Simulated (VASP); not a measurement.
# YAl15O23 (a cell with a defect) in VASP: single point with PBE

Aim: the single point of YAl15O23 (a cell with a defect) with PBE.

All numbers are computed with VASP 6.6.1; they aren't measurements. Logs are shortened: lines on timing, memory, paths and dates and some standing lists are left out, and cuts for length are marked.

### Step 1. The cell of the first run

The cell holds a defect, 39 atoms: a = 5.181 Å, b = 10.361 Å, c = 10.361 Å, α = 55.29°, β = 55.29°, γ = 55.29°.

### Step 2. Single point, PBE

INCAR reads:

```
SYSTEM = YAl15O23
PREC = Accurate
ENCUT = 520
EDIFF = 1E-6
ISMEAR = -1
SIGMA = 0.01
LREAL = Auto
LASPH = .True.
NELM = 120
ALGO = Normal
ISIF = 2
LWAVE = .False.
LCHARG = .True.
GGA = PE
LELF = .True.
LVHAR = .True.
NBANDS = 122
GGA_COMPAT = .False.
```

KPOINTS reads:

```
regular mesh
0
Gamma
  1 1 1
  0 0 0
```

POSCAR reads:

```
YAl15O23
1.0
    2.4039417600      1.3879164200      4.3742070900
   -4.8078835200      2.7758328500      8.7484141900
    0.0000000000     -5.5516656900      8.7484141900
Al Y O
15 1 23
Direct
    0.6703567724      0.3281202229      0.3126024048
    0.1496886876      0.0762264232      0.0721669036
    0.3537628534      0.1739492071      0.1779458507
    0.6406120344      0.3189581801      0.8344747165
    0.8455374900      0.4286596928      0.9267774898
    0.1525726485      0.0653847175      0.5762272054
    0.3890737053      0.1709251034      0.6686700365
    0.6410449997      0.8313259171      0.3215949062
    0.8577720355      0.9316080039      0.4218604695
    0.1450277951      0.5798949511      0.0690902107
    0.3461495290      0.6838075409      0.1730971111
    0.6430286898      0.8245686610      0.8245061073
    0.8510280279      0.9299226337      0.9238034340
    0.1249573176      0.5752054521      0.5795439701
    0.3367241040      0.6733701912      0.6841100537
    0.8713699381      0.4297873974      0.4444088239
    0.4521563747      0.0199347609      0.3777082986
    0.9548566697      0.1285450730      0.2722900296
    0.0615840499      0.3725133421      0.2165742169
    0.7473766576      0.2156552172      0.0358109554
    0.5476109570      0.4781208861      0.1226665203
    0.4467168928      0.0241003727      0.8775753453
    0.9417852413      0.1312850327      0.7699604708
    0.0477291882      0.3691201641      0.7224090259
    0.3318838336      0.2464888782      0.4711190733
    0.2416917714      0.2828564489      0.9671748071
    0.4831065008      0.4768623468      0.6567675108
    0.4134240808      0.5277358001      0.3791139392
    0.9450246489      0.6553138440      0.2491423052
    0.0569443419      0.8771304125      0.2257880370
    0.7458912428      0.7171739731      0.0327243212
    0.2472093073      0.7824861188      0.4662376131
    0.5567273813      0.9806281568      0.1180890191
    0.4410592836      0.5226984696      0.8822016251
    0.9174921649      0.6320883886      0.7779611530
    0.0535235840      0.8678301162      0.7292676058
    0.7422111950      0.7049528459      0.5331861288
    0.2486895336      0.7901771469      0.9595090754
    0.5673297555      0.9636087177      0.6245154224
```

Potentials or basis: VASP PAW PBE potentials, release 64 (Al, Y_sv, O).

Started as:

```console
> cat potpaw_PBE.64/Al/POTCAR potpaw_PBE.64/Y_sv/POTCAR potpaw_PBE.64/O/POTCAR > POTCAR
> mpirun -np 1 vasp_gam > vasp.out
```

OUTCAR:

```text
SYSTEM = YAl15O23
   PREC = Accurate
   ENCUT = 520
   EDIFF = 1E-6
   ISMEAR = -1
   LREAL = Auto
   LASPH = .True.
   NELM = 120
   ISIF = 2
   GGA = PE

 ion  position               nearest neighbor table
   1  0.670  0.328  0.313-  25 1.82  18 1.85  21 1.87  19 1.89  28 1.99   3 2.74   7 2.85  11 2.85
                            16 2.93   5 3.18  16 3.22   9 3.24
   2  0.150  0.076  0.072-  20 1.85  22 1.87  30 1.88  33 1.97  18 1.97  26 1.98   3 2.67   9 2.80
                            13 2.81   5 2.82  11 3.21   3 3.25   7 3.28
   3  0.354  0.174  0.178-  20 1.84  19 1.84  17 1.90  18 1.93  33 1.94  26 2.07   2 2.67   1 2.74
                             8 2.74   4 2.75   6 3.25   2 3.25  10 3.31  16 3.72
   4  0.641  0.319  0.834-  26 1.83  27 1.87  23 1.87  24 1.96  34 1.97  20 1.97   5 2.66   3 2.75
                            15 2.84   7 3.00  16 3.14  13 3.19   5 3.25
   5  0.846  0.429  0.927-  26 1.84  21 1.87  35 1.87  34 1.95  24 2.05  20 2.05   4 2.66  14 2.77
                            10 2.80   2 2.82   1 3.18  12 3.24   4 3.25
   6  0.153  0.065  0.576-  17 1.87  36 1.88  23 1.98  39 2.01  25 2.02   7 2.77  13 2.78   9 2.82
                            16 2.89   7 3.12  15 3.21   3 3.25
   7  0.389  0.171  0.669-  25 1.87  22 1.89  24 1.92  39 2.01  23 2.11  12 2.77   6 2.77   1 2.85
                             4 3.00   6 3.12  14 3.28   2 3.28  16 3.41  16 3.57
   8  0.641  0.831  0.322-  29 1.82  32 1.87  17 1.89  33 1.90  30 2.01  37 2.01   9 2.70   3 2.74
                            11 2.82  15 2.91   9 3.20  16 3.22  13 3.25
   9  0.858  0.932  0.422-  32 1.83  39 1.85  18 1.87  30 1.94  17 1.97  37 2.22   8 2.70   2 2.80
                             6 2.82  14 2.85   8 3.20   1 3.24  12 3.27
  10  0.145  0.580  0.069-  34 1.83  31 1.84  29 1.92  19 1.92  21 1.98  38 2.04  11 2.70  13 2.80
                             5 2.80  16 2.98  15 3.17  11 3.26   3 3.31
  11  0.346  0.684  0.173-  31 1.83  30 1.86  28 1.89  29 1.90  21 2.00  38 2.06  10 2.70  12 2.79
                             8 2.82   1 2.85   2 3.21  10 3.26  14 3.30  16 3.46  16 3.79
  12  0.643  0.825  0.825-  38 1.81  35 1.82  39 1.85  22 1.97  36 1.97  31 2.02  13 2.70   7 2.77
                            15 2.78  11 2.79  13 3.23   5 3.24   9 3.27
  13  0.851  0.930  0.924-  38 1.83  33 1.86  23 1.90  22 1.96  36 1.97  31 2.06  12 2.70   6 2.78
                            10 2.80   2 2.81   4 3.19  12 3.23   8 3.25
  14  0.125  0.575  0.580-  37 1.81  28 1.89  24 1.90  27 1.93  35 1.97  32 2.06  15 2.70   5 2.77
                             9 2.85  16 2.96  15 3.22   7 3.28  11 3.30  16 3.56
  15  0.337  0.673  0.684-  36 1.83  37 1.85  27 1.86  34 1.90  35 2.01  32 2.07  14 2.70  12 2.78
                             4 2.84   8 2.91  10 3.17   6 3.21  14 3.22  16 3.40
  16  0.871  0.430  0.444-  27 2.05  25 2.09  29 2.11  19 2.28  28 2.33   6 2.89   1 2.93  14 2.96
                            10 2.98  23 3.05  37 3.09  28 3.11  24 3.13   4 3.14   1 3.22   8 3.22
  17  0.452  0.020  0.378-   6 1.87   8 1.89   3 1.90   9 1.97
  18  0.955  0.129  0.272-   1 1.85   9 1.87   3 1.93   2 1.97
  19  0.062  0.373  0.217-   3 1.84   1 1.89  10 1.92  16 2.28
  20  0.747  0.216  0.036-   3 1.84   2 1.85   4 1.97   5 2.05
  21  0.548  0.478  0.123-   5 1.87   1 1.87  10 1.98  11 2.00
  22  0.447  0.024  0.878-   2 1.87   7 1.89  13 1.96  12 1.97
  23  0.942  0.131  0.770-   4 1.87  13 1.90   6 1.98   7 2.11  16 3.05
  24  0.048  0.369  0.722-  14 1.90   7 1.92   4 1.96   5 2.05  16 3.13
  25  0.332  0.246  0.471-   1 1.82   7 1.87   6 2.02  16 2.09
  26  0.242  0.283  0.967-   4 1.83   5 1.84   2 1.98   3 2.07
  27  0.483  0.477  0.657-  15 1.86   4 1.87  14 1.93  16 2.05
  28  0.413  0.528  0.379-  11 1.89  14 1.89   1 1.99  16 2.33  16 3.11
  29  0.945  0.655  0.249-   8 1.82  11 1.90  10 1.92  16 2.11
  30  0.057  0.877  0.226-  11 1.86   2 1.88   9 1.94   8 2.01
  31  0.746  0.717  0.033-  11 1.83  10 1.84  12 2.02  13 2.06
  32  0.247  0.782  0.466-   9 1.83   8 1.87  14 2.06  15 2.07
  33  0.557  0.981  0.118-  13 1.86   8 1.90   3 1.94   2 1.97
  34  0.441  0.523  0.882-  10 1.83  15 1.90   5 1.95   4 1.97
  35  0.917  0.632  0.778-  12 1.82   5 1.87  14 1.97  15 2.01
  36  0.054  0.868  0.729-  15 1.83   6 1.88  13 1.97  12 1.97
  37  0.742  0.705  0.533-  14 1.81  15 1.85   8 2.01   9 2.22  16 3.09
  38  0.249  0.790  0.960-  12 1.81  13 1.83  10 2.04  11 2.06
  39  0.567  0.964  0.625-  12 1.85   9 1.85   6 2.01   7 2.01

  LATTYP: Found a base centered monoclinic cell.
 ALAT       =    14.1357249055
 B/A-ratio  =     0.6802457681
 C/A-ratio  =     0.3664920511
 COS(beta)  =    -0.1016821385

  Lattice vectors:

 A1 = (   7.2118252800,  -1.3879164300,  -4.3742071000)
 A2 = (   2.4039417600,   6.9395821100,  -4.3742071000)
 A3 = (   2.4039417600,   1.3879164200,   4.3742070900)

Analysis of symmetry for initial positions (statically):
=====================================================================
 Subroutine PRICEL returns:
 Original cell was already a primitive cell.

 Routine SETGRP: Setting up the symmetry group for a
[... 129 lines left out ...]
 generate k-points for:    1    1    1

 Generating k-lattice:

  Cartesian coordinates                     Fractional coordinates (reciprocal lattice)
     0.207991728  0.120084080  0.076204287     1.000000000  0.000000000  0.000000000
    -0.103995864  0.060042040  0.038102144    -0.000000000  1.000000000  0.000000000
    -0.000000000 -0.120084080  0.038102144     0.000000000  0.000000000  1.000000000

  Length of vectors
     0.251967932  0.125983966  0.125983966

  Shift w.r.t. Gamma in fractional coordinates (k-lattice)
     0.000000000  0.000000000  0.000000000

 Subroutine IBZKPT returns following result:
 ===========================================

 Found      1 irreducible k-points:

 Following reciprocal coordinates:
            Coordinates               Weight
  0.000000  0.000000  0.000000      1.000000
   k-points           NKPTS =      1   k-points in BZ     NKDIM =      1   number of bands    NBANDS=    122
   number of dos      NEDOS =    301   number of ions     NIONS =     39
   total plane-waves  NPLWV = 256000
   dimension x,y,z NGX =    40 NGY =   80 NGZ =   80
   dimension x,y,z NGXF=    80 NGYF=  160 NGZF=  160
   ions per type =              15   1  23
   NGX,Y,Z   is equivalent  to a cutoff of  12.84, 12.84, 12.84 a.u.
   NGXF,Y,Z  is equivalent  to a cutoff of  25.67, 25.67, 25.67 a.u.
 SYSTEM =  YAl15O23
   PREC   = accura    normal or accurate (medium, high low for compatibility)
   ISTART =      0    job   : 0-new  1-cont  2-samecut
   ICHARG =      2    charge: 1-file 2-atom 10-const
   ISPIN  =      1    spin polarized calculation?
   LNONCOLLINEAR =      F non collinear calculations
   LSORBIT =      F    spin-orbit coupling
   LASPH  =      T    aspherical Exc in radial PAW
   ENCUT  =  520.0 eV  38.22 Ry    6.18 a.u.   9.63 19.27 19.27*2*pi/ulx,y,z
   NELM   =    120;   NELMIN=  2; NELMDL= -5     # of ELM steps
   EDIFF  = 0.1E-05   stopping-criterion for ELM
   LREAL  =      T    real-space projection
   EDIFFG = 0.1E-04   stopping-criterion for IOM
   NSW    =      0    number of steps for IOM
   IBRION =     -1    ionic relax: 0-MD 1-quasi-New 2-CG
   NFREE  =      0    steps in history (QN), initial steepest desc. (CG)
   ISIF   =      2    stress and relaxation
   ISYM   =      2    0-nonsym 1-usesym 2-fastsym
   POTIM  = 0.5000    time-step for ionic-motion
   TEBEG  =    0.0;   TEEND  =   0.0 temperature during run
   PSTRESS=    0.0 pullay stress
   NELECT =     194.0000    total number of electrons
   NUPDOWN=      -1.0000    fix difference up-down
   EMIN   =  10.00;   EMAX   =-10.00  energy-range for DOS
   EFERMI =   0.00;   METHOD = LEGACY
   ISMEAR =    -1;   SIGMA  =   0.01  broadening in eV -4-tet -1-fermi 0-gaus
   EFERMI_NEDOS =   21; number of points for ismear=-14 and -15
   IALGO  =     38    algorithm
   IMIX   =      4    mixing-type and parameters
     AMIX     =   0.40;   BMIX     =  1.00
     AMIX_MAG =   1.60;   BMIX_MAG =  1.00
  volume/ion in A,a.u.               =       8.98        60.61
  Fermi-wavevector in a.u.,A,eV,Ry     =   1.344444  2.540631 24.592943  1.807530
  Thomas-Fermi vector in A             =   2.472437
   LORBIT       =      0    0 simple, 1 ext, 2 COOP (PROOUT), +10 PAW based schemes
   GGA     = PE    functional components
   LHFCALC =     F    Hartree Fock is set to
   AEXX    =    0.0000 exact exchange contribution
   IVDW    =     0    specifies the selected vdW correction
   LEPSILON=     F    determine dielectric tensor
   LRPA    =     F    only Hartree local field effects (RPA)
 non-spin polarized calculation
  energy-cutoff  :      520.00
  volume of cell :      350.27
 maximum number of plane-waves:      4692
 NGX is ok and might be reduce to    40
   NGX = 19   NGY = 39   NGZ = 39

 number of electron     194.0000003 magnetization

 Free energy of the ion-electron system (eV)
  ---------------------------------------------------
  ext. energy  EPLUGINS =         0.00000000
  ---------------------------------------------------
  free energy    TOTEN  =      -288.27437822 eV

  energy without entropy =     -288.27437822  energy(sigma->0) =     -288.27437822

 E-fermi :   8.2323     XC(G=0): -11.5538

 val. band max:        7.9691407266   @ k =   0.0000   0.0000   0.0000
 cond. band min:      11.9604510006   @ k =   0.0000   0.0000   0.0000
 fundamental gap:      3.9913102740
 Fermi energy:         8.2322778042

 k-point     1 :       0.0000    0.0000    0.0000
  band No.  band energies     occupation
      1     -33.2643      2.00000
      2     -14.5987      2.00000
      3     -14.3590      2.00000
      4     -13.8271      2.00000
      5     -13.3195      2.00000
      6     -12.3728      2.00000
[... 101 lines left out ...]
    108      15.0380      0.00000
    109      15.1825      0.00000
 [bands above 109 left out]

------------------------ aborting loop because EDIFF is reached ----------------------------------------

  FORCE on cell =-STRESS in cart. coord.  units (eV):
  Direction    XX          YY          ZZ          XY          YZ          ZX
  --------------------------------------------------------------------------------------
  -------------------------------------------------------------------------------------
  Total       22.4559594     27.1112548     10.2654992     -3.7247344     -0.7950613     -2.3320641
  in kB      102.7174805    124.0116149     46.9561863    -17.0375858     -3.6367494    -10.6672686
  external PRESSURE =      91.2284272 kB  Pullay stress =       0.0000000 kB

 VOLUME and BASIS-vectors are now :
 -----------------------------------------------------------------------------
  energy-cutoff  :      520.00
  volume of cell :      350.27
      direct lattice vectors                 reciprocal lattice vectors
     2.403941760  1.387916420  4.374207090     0.207991728  0.120084080  0.076204287
    -4.807883520  2.775832850  8.748414190    -0.103995864  0.060042040  0.038102144
     0.000000000 -5.551665690  8.748414190    -0.000000000 -0.120084080  0.038102144

 POSITION                                       TOTAL-FORCE (eV/Angst)
 -----------------------------------------------------------------------------------
      0.03393      0.10574      8.53759        -0.010927      0.012630     -0.004545
     -0.00664      0.01870      1.95298        -0.006234      0.007695     -0.007614
      0.01410     -0.01405      4.62596         0.007305     -0.001411      0.013079
      0.00648     -2.85823     12.89288         0.001352     -0.003118     -0.006735
     -0.02832     -2.78174     15.55648         0.001213      0.019155      0.000070
      0.05241     -2.80577      6.28047        -0.012511      0.012509      0.002475
[... 31 lines left out ...]
     -3.20124     -2.78831     16.39480        -0.001483      0.005857     -0.002966
     -3.26909     -0.00488     16.37519         0.015800      0.008454     -0.002308
 -----------------------------------------------------------------------------------
    total drift:                               -0.000277     -0.007942     -0.003339

  FREE ENERGIE OF THE ION-ELECTRON SYSTEM (eV)
  ---------------------------------------------------
  free  energy   TOTEN  =      -288.2743782219 eV

  energy  without entropy=     -288.2743782219  energy(sigma->0) =     -288.27437822
```

Run time: 3.8 min. Hardware: 1 thread of Intel Xeon 8481C, shared host; peak memory 0.55 GiB.

What came out:

- Free energy: -288.2744 eV
- Pressure: 9.1 GPa
- Largest force: 0.026 eV/Å
- Band gap on the k mesh: 3.99 eV

Forces on the atoms (eV/Å):
```
Al  -0.011  0.013 -0.005
Al  -0.006  0.008 -0.008
Al   0.007 -0.001  0.013
Al   0.001 -0.003 -0.007
Al   0.001  0.019  0.000
Al  -0.013  0.013  0.002
Al  -0.009  0.007  0.015
Al   0.012 -0.008  0.000
Al  -0.009  0.006  0.018
Al  -0.006  0.004  0.006
Al  -0.003  0.004  0.015
Al  -0.003  0.008 -0.014
Al   0.002 -0.010  0.008
Al   0.012  0.010 -0.001
Al  -0.002  0.002  0.005
Y    0.009 -0.004 -0.024
O   -0.013 -0.001  0.009
O   -0.003 -0.017 -0.003
O   -0.001 -0.010  0.013
O    0.007 -0.013  0.004
O    0.011 -0.012 -0.005
O    0.003 -0.006  0.004
O    0.006  0.000 -0.003
O   -0.012 -0.006  0.008
O   -0.005  0.007 -0.005
O    0.002 -0.005 -0.005
O    0.006  0.003 -0.016
O    0.005  0.003  0.005
O   -0.006 -0.005 -0.007
O    0.006  0.006 -0.002
O   -0.001 -0.003 -0.004
O   -0.015 -0.011 -0.003
O    0.011 -0.002  0.000
O   -0.004 -0.001 -0.003
O    0.003 -0.003  0.000
O   -0.007  0.000  0.005
O    0.011 -0.005 -0.010
O   -0.001  0.006 -0.003
O    0.016  0.008 -0.002
```

Levels at points of the mesh, in eV from the valence-band top:
| k point | band 94 | band 95 | band 96 | band 97 | band 98 | band 99 | band 100 | band 101 |
| --- | --- | --- | --- | --- | --- | --- | --- | --- |
| (0.00, 0.00, 0.00) | -2.32 | -2.24 | -2.19 | 0.00 | 3.99 | 4.32 | 4.39 | 4.86 |

Caveat: the k points lie up to 1.22 Å⁻¹ apart.
